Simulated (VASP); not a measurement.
# FeO (Wuestite) (Fm-3m) in VASP: a series of runs

The runs below take FeO (Wuestite) through relaxation of cell and atoms, single point, with BLYP, PBE.

Everything below comes from runs of VASP 6.6.1. Logs are shortened: lines on timing, memory, paths and dates and some standing lists are left out, and cuts for length are marked.

### 1 The cell of the first run

It takes space group Fm-3m (No. 225, cubic). Conventional cell: a = 4.311 Å, b = 4.311 Å, c = 4.311 Å, α = 90.00°, β = 90.00°, γ = 90.00°. Fe (site symmetry m-3m) has 6 O at 2.16 Å within 2.9 Å. O (site symmetry m-3m) has 6 Fe at 2.16 Å within 2.9 Å.

### 2 Relaxation of cell and atoms, BLYP, collinear spin, ferromagnetic start

INCAR

```
AGGAC    = 1.0          
AGGAX    = 1.0          
ALDAC    = 0.0          
ALDAX    = 1.0          
ALGO     = Normal         # electronic algorithm
EDIFF    = 1E-6           # SCF threshold, eV
EDIFFG   = -0.02          # ionic threshold
ENCUT    = 600            # plane-wave cutoff, eV
GGA      = B5             # functional
IBRION   = 2              # ionic algorithm
ISIF     = 3              # what is computed and relaxed
ISMEAR   = -1             # smearing method
ISPIN    = 2              # spin polarisation
LASPH    = True           # aspherical terms in the spheres
LCHARG   = False          # write CHGCAR
LMAXMIX  = 4              # l up to which the mixer works
LORBIT   = 11             # projections on sites
LREAL    = False          # projectors in reciprocal space
LWAVE    = False          # write WAVECAR
MAGMOM   = 3 0            # initial moments
NELM     = 150            # most SCF steps
NSW      = 80             # ionic steps
PREC     = Accurate       # precision mode
SIGMA    = 0.05           # smearing width, eV
```

KPOINTS

```
k-points
0
Gamma
  8 8 8
```

POSCAR

```
FeO
1.0
    0.0000000000      2.1554000000      2.1554000000
    2.1554000000      0.0000000000      2.1554000000
    2.1554000000      2.1554000000      0.0000000000
Fe O
1 1
Direct
    0.0000000000      0.0000000000      0.0000000000
    0.5000000000      0.5000000000      0.5000000000
```

Potentials or basis: VASP PAW PBE potentials, release 64 (Fe, O).

Run with:

```bash
> cat potpaw_PBE.64/Fe/POTCAR potpaw_PBE.64/O/POTCAR > POTCAR
> mpirun -np 1 vasp_std > vasp.out
```

OUTCAR:

```text
EDIFF = 1E-6
   EDIFFG = -0.02
   ENCUT = 600
   GGA = B5
   IBRION = 2
   ISIF = 3
   ISMEAR = -1
   ISPIN = 2
   LASPH = True
   LORBIT = 11
   LREAL = False
   NELM = 150
   NSW = 80
   PREC = Accurate

 ion  position               nearest neighbor table
   1  0.000  0.000  0.000-   2 2.16   2 2.16   2 2.16   2 2.16   2 2.16   2 2.16
   2  0.500  0.500  0.500-   1 2.16   1 2.16   1 2.16   1 2.16   1 2.16   1 2.16

  LATTYP: Found a face centered cubic cell.
 ALAT       =     4.3108000000

  Lattice vectors:

 A1 = (   0.0000000000,   2.1554000000,   2.1554000000)
 A2 = (   2.1554000000,   0.0000000000,   2.1554000000)
 A3 = (   2.1554000000,   2.1554000000,   0.0000000000)

Analysis of symmetry for initial positions (statically):
=====================================================================
 Subroutine PRICEL returns:
 Original cell was already a primitive cell.

 Routine SETGRP: Setting up the symmetry group for a
 face centered cubic supercell.

 Subroutine GETGRP returns: Found 48 space group operations
 (whereof 48 operations were pure point group operations)
 out of a pool of 48 trial point group operations.

The static configuration has the point symmetry O_h .

Analysis of symmetry for dynamics (positions and initial velocities):
=====================================================================
 Subroutine PRICEL returns:
 Original cell was already a primitive cell.

 Routine SETGRP: Setting up the symmetry group for a
 face centered cubic supercell.

 Subroutine GETGRP returns: Found 48 space group operations
 (whereof 48 operations were pure point group operations)
 out of a pool of 48 trial point group operations.

The dynamic configuration has the point symmetry O_h .

Analysis of structural, dynamic, and magnetic symmetry:
=====================================================================
 Subroutine PRICEL returns:
 Original cell was already a primitive cell.

 Routine SETGRP: Setting up the symmetry group for a
 face centered cubic supercell.

 Subroutine GETGRP returns: Found 48 space group operations
 (whereof 48 operations were pure point group operations)
 out of a pool of 48 trial point group operations.

The overall configuration has the point symmetry O_h .

 Subroutine INISYM returns: Found 48 space group operations
 (whereof 48 operations are pure point group operations),
 and found     1 'primitive' translations

----------------------------------------------------------------------------------------

                                     Primitive cell

  volume of cell :      20.0269

  direct lattice vectors                    reciprocal lattice vectors
     0.000000000  2.155400000  2.155400000    -0.231975503  0.231975503  0.231975503
     2.155400000  0.000000000  2.155400000     0.231975503 -0.231975503  0.231975503
     2.155400000  2.155400000  0.000000000     0.231975503  0.231975503 -0.231975503

  length of vectors
     3.048195912  3.048195912  3.048195912     0.401793358  0.401793358  0.401793358

  position of ions in fractional coordinates (direct lattice)
     0.000000000  0.000000000  0.000000000
     0.500000000  0.500000000  0.500000000

  ion indices of the primitive-cell ions
   primitive index   ion index
                 1           1
                 2           2

----------------------------------------------------------------------------------------

 KPOINTS: k-points

Automatic generation of k-mesh.
 Grid dimensions read from file:
 generate k-points for:    8    8    8

 Generating k-lattice:

  Cartesian coordinates                     Fractional coordinates (reciprocal lattice)
    -0.028996938  0.028996938  0.028996938     0.125000000  0.000000000  0.000000000
     0.028996938 -0.028996938  0.028996938     0.000000000  0.125000000  0.000000000
     0.028996938  0.028996938 -0.028996938     0.000000000  0.000000000  0.125000000

  Length of vectors
     0.050224170  0.050224170  0.050224170

  Shift w.r.t. Gamma in fractional coordinates (k-lattice)
     0.000000000  0.000000000  0.000000000

 Subroutine IBZKPT returns following result:
 ===========================================

 Found     29 irreducible k-points:

 Following reciprocal coordinates:
            Coordinates               Weight
  0.000000  0.000000  0.000000      1.000000
  0.125000  0.000000  0.000000      8.000000
  0.250000  0.000000  0.000000      8.000000
  0.375000  0.000000  0.000000      8.000000
  0.500000  0.000000  0.000000      4.000000
  0.125000  0.125000  0.000000      6.000000
[... 16 lines left out ...]
  0.500000  0.250000  0.125000     48.000000
 -0.375000  0.250000  0.125000     24.000000
 [... further k-points ...]
   k-points           NKPTS =     29   k-points in BZ     NKDIM =     29   number of bands    NBANDS=     13
   number of dos      NEDOS =    301   number of ions     NIONS =      2
   total plane-waves  NPLWV =  13824
   dimension x,y,z NGX =    24 NGY =   24 NGZ =   24
   dimension x,y,z NGXF=    48 NGYF=   48 NGZF=   48
   ions per type =               1   1
   NGX,Y,Z   is equivalent  to a cutoff of  13.09, 13.09, 13.09 a.u.
   NGXF,Y,Z  is equivalent  to a cutoff of  26.18, 26.18, 26.18 a.u.
 SYSTEM =  unknown system
   PREC   = accura    normal or accurate (medium, high low for compatibility)
   ISTART =      0    job   : 0-new  1-cont  2-samecut
   ICHARG =      2    charge: 1-file 2-atom 10-const
   ISPIN  =      2    spin polarized calculation?
   LNONCOLLINEAR =      F non collinear calculations
   LSORBIT =      F    spin-orbit coupling
   LASPH  =      T    aspherical Exc in radial PAW
   ENCUT  =  600.0 eV  44.10 Ry    6.64 a.u.   6.09  6.09  6.09*2*pi/ulx,y,z
   NELM   =    150;   NELMIN=  2; NELMDL= -5     # of ELM steps
   EDIFF  = 0.1E-05   stopping-criterion for ELM
   LREAL  =      F    real-space projection
   EDIFFG = -.2E-01   stopping-criterion for IOM
   NSW    =     80    number of steps for IOM
   IBRION =      2    ionic relax: 0-MD 1-quasi-New 2-CG
   NFREE  =      1    steps in history (QN), initial steepest desc. (CG)
   ISIF   =      3    stress and relaxation
   ISYM   =      2    0-nonsym 1-usesym 2-fastsym
   POTIM  = 0.5000    time-step for ionic-motion
   TEBEG  =    0.0;   TEEND  =   0.0 temperature during run
   PSTRESS=    0.0 pullay stress
   NELECT =      14.0000    total number of electrons
   NUPDOWN=      -1.0000    fix difference up-down
   EMIN   =  10.00;   EMAX   =-10.00  energy-range for DOS
   EFERMI =   0.00;   METHOD = LEGACY
   ISMEAR =    -1;   SIGMA  =   0.05  broadening in eV -4-tet -1-fermi 0-gaus
   EFERMI_NEDOS =   21; number of points for ismear=-14 and -15
   IALGO  =     38    algorithm
   IMIX   =      4    mixing-type and parameters
     AMIX     =   0.40;   BMIX     =  1.00
     AMIX_MAG =   1.60;   BMIX_MAG =  1.00
  volume/ion in A,a.u.               =      10.01        67.57
  Fermi-wavevector in a.u.,A,eV,Ry     =   1.452935  2.745650 28.722187  2.111021
  Thomas-Fermi vector in A             =   2.570260
   LORBIT       =     11    0 simple, 1 ext, 2 COOP (PROOUT), +10 PAW based schemes
   GGA     = B5    functional components
   LHFCALC =     F    Hartree Fock is set to
   AEXX    =    0.0000 exact exchange contribution
   IVDW    =     0    specifies the selected vdW correction
   LEPSILON=     F    determine dielectric tensor
   LRPA    =     F    only Hartree local field effects (RPA)
 conjugate gradient relaxation of ions
 spin polarized calculation
  energy-cutoff  :      600.00
  volume of cell :       20.03
 maximum number of plane-waves:       692
   NGX = 13   NGY = 13   NGZ = 13

--------------------------------------- Ionic step        1  -------------------------------------------

 number of electron      13.9999999 magnetization       3.9986147

 Free energy of the ion-electron system (eV)
  ---------------------------------------------------
  ext. energy  EPLUGINS =         0.00000000
  ---------------------------------------------------
  free energy    TOTEN  =       -13.87774507 eV

  energy without entropy =      -13.86358412  energy(sigma->0) =      -13.87066459

------------------------ aborting loop because EDIFF is reached ----------------------------------------

  FORCE on cell =-STRESS in cart. coord.  units (eV):
  Direction    XX          YY          ZZ          XY          YZ          ZX
  --------------------------------------------------------------------------------------
  -------------------------------------------------------------------------------------
  Total        0.8568283      0.8568283      0.8568283     -0.0000000     -0.0000000      0.0000000
  in kB       68.5473653     68.5473653     68.5473653     -0.0000000     -0.0000000      0.0000000
  external PRESSURE =      68.5473653 kB  Pullay stress =       0.0000000 kB
[... 57 lines left out ...]
  energy  without entropy=      -13.8725537216  energy(sigma->0) =      -13.88015162

--------------------------------------- Ionic step        3  -------------------------------------------

 number of electron      14.0000003 magnetization       3.9999434

 Free energy of the ion-electron system (eV)
  ---------------------------------------------------
  ext. energy  EPLUGINS =         0.00000000
  ---------------------------------------------------
  free energy    TOTEN  =       -13.89381380 eV

  energy without entropy =      -13.87906784  energy(sigma->0) =      -13.88644082

 E-fermi :   6.0738     XC(G=0): -11.3733

 val. band max:        6.0652712007   @ k =  -0.3750   0.2500   0.0000
 cond. band min:       6.0792931152   @ k =  -0.2500   0.3750   0.1250
 fundamental gap:      0.0140219145
 Fermi energy:         6.0737960525

 spin component 1

 k-point     1 :       0.0000    0.0000    0.0000
  band No.  band energies     occupation
      1     -14.1654      1.00000
      2       2.3978      1.00000
      3       2.3978      1.00000
      4       2.3978      1.00000
      5       2.4640      1.00000
      6       2.4640      1.00000
      7       2.4640      1.00000
      8       2.5817      1.00000
      9       2.5817      1.00000
     10       6.3614      0.00317
     11      22.1995      0.00000
     12      23.2154      0.00000
     13      23.2154      0.00000
[... 353 lines left out ...]
 k-point    24 :      -0.3750    0.2500    0.1250
  band No.  band energies     occupation
      1     -13.0750      1.00000
      2      -1.4712      1.00000
      3      -0.2360      1.00000
      4      -0.0321      1.00000
      5       2.9687      1.00000
      6       3.1269      1.00000
      7       3.5493      1.00000
      8       4.4848      1.00000
      9       5.1811      1.00000
     10      12.6202      0.00000
     11      13.9153      0.00000
     12      16.4089      0.00000
     13      19.1008      0.00000

 [... further k-points ...]

 spin component 2

 k-point     1 :       0.0000    0.0000    0.0000
  band No.  band energies     occupation
      1     -13.6334      1.00000
      2       3.0287      1.00000
      3       3.0287      1.00000
      4       3.0287      1.00000
      5       5.3825      1.00000
      6       5.3827      1.00000
      7       5.3827      1.00000
      8       6.2531      0.02696
      9       6.2534      0.02679
     10       7.0799      0.00000
     11      22.1760      0.00000
     12      24.0120      0.00000
     13      24.0120      0.00000
[... 397 lines left out ...]
  FREE ENERGIE OF THE ION-ELECTRON SYSTEM (eV)
  ---------------------------------------------------
  free  energy   TOTEN  =       -13.8938138046 eV

  energy  without entropy=      -13.8790678372  energy(sigma->0) =      -13.88644082

 reached required accuracy - stopping structural energy minimisation

 total charge

# of ion       s       p       d       tot
------------------------------------------
    1        0.274   0.326   6.098   6.699
    2        1.545   3.442   0.000   4.988
--------------------------------------------------
tot          1.819   3.769   6.098  11.686

 magnetization (x)

# of ion       s       p       d       tot
------------------------------------------
    1        0.022   0.017   3.562   3.600
    2        0.029   0.286   0.000   0.315
--------------------------------------------------
tot          0.052   0.302   3.562   3.915
```

Wall time 93 s (1 thread of Intel Xeon 8259CL, shared host); peak memory 0.16 GiB.

Results:

* Free energy: -13.8938 eV
* Relaxed volume: 10.40 Å³/atom
* Relaxed cell: a = 3.087 Å, b = 3.087 Å, c = 3.087 Å, α = 60.00°, β = 60.00°, γ = 60.00°
* Space group after relaxing (to 0.05 Å): Fm-3m (No. 225)
* Energy gained by relaxing: 8.0 meV/atom
* Ionic steps: 3
* Pressure after relaxing: -0.1 GPa
* Band gap on the k mesh: zero (filled and empty bands overlap)
* Net moment: 4.00 μB per cell
* Site moments: Fe +3.60; O +0.32 μB
* Valence electrons inside the program's atomic spheres: Fe 6.70; O 4.99

The path:
```csv
step,energy change (eV),largest force (eV/Å),pressure (GPa),volume (Å³)
1,0.0000,0.0000,6.85,20.03
2,-0.0100,0.0000,-3.81,21.29
3,-0.0161,0.0000,-0.05,20.80
```

Final structure:
```xyz
2
Lattice="0.0000 2.1828 2.1828 2.1828 0.0000 2.1828 2.1828 2.1828 0.0000" Properties=species:S:1:pos:R:3 pbc="T T T"
Fe    0.0000    0.0000    0.0000
O     2.1828    2.1828    2.1828
```

Caveat: the PAW data sets were made with another functional, which shifts forces and pressure a little; a cell with one magnetic atom can't hold antiferromagnetic order, which such compounds often take; semilocal functionals often make such compounds metallic where correlation or magnetic order opens a gap, which also shifts bond lengths. With open d or f shells a metallic result of BLYP can be an artefact of self-interaction; +U or a hybrid may open a gap.

### 3 Single point, PBE

INCAR

```
PREC     = Accurate       # precision mode
ENCUT    = 600            # plane-wave cutoff, eV
EDIFF    = 1E-6           # SCF threshold, eV
ISMEAR   = -1             # smearing method
SIGMA    = 0.05           # smearing width, eV
LREAL    = False          # projectors in reciprocal space
LASPH    = True           # aspherical terms in the spheres
NELM     = 120            # most SCF steps
ALGO     = Normal         # electronic algorithm
ISIF     = 2              # what is computed and relaxed
LWAVE    = False          # write WAVECAR
LCHARG   = False          # write CHGCAR
GGA      = PE             # functional
NBANDS   = 18             # bands
GGA_COMPAT= False
```

KPOINTS

```
regular mesh
0
Gamma
  11 11 11
```

POSCAR is that of step 2.

Potentials or basis: VASP PAW PBE potentials, release 64 (Fe_sv, O).

Run with:

```bash
> cat potpaw_PBE.64/Fe_sv/POTCAR potpaw_PBE.64/O/POTCAR > POTCAR
> mpirun -np 1 vasp_std > vasp.out
```

Run time: 22 s. Hardware: 1 thread of AMD EPYC 9R45 (Zen 5), shared host; peak memory 0.11 GiB.

The run converged. Its results:

* Free energy: -13.6314 eV
* Pressure: -27.9 GPa
* Band gap on the k mesh: zero (band 11 reaches 9.14 eV, above the bottom of band 12 at 8.32 eV)

Levels at points of the mesh, in eV from the Fermi level:
```tsv
k point	band 8	band 9	band 10	band 11	band 12	band 13	band 14	band 15
(0.00, 0.00, 0.00)	-3.67	-1.28	-1.28	-1.28	-0.79	-0.79	0.95	16.04
```

Caveat: the run has no spin polarisation; semilocal functionals often make such compounds metallic where correlation or magnetic order opens a gap, which also shifts bond lengths.
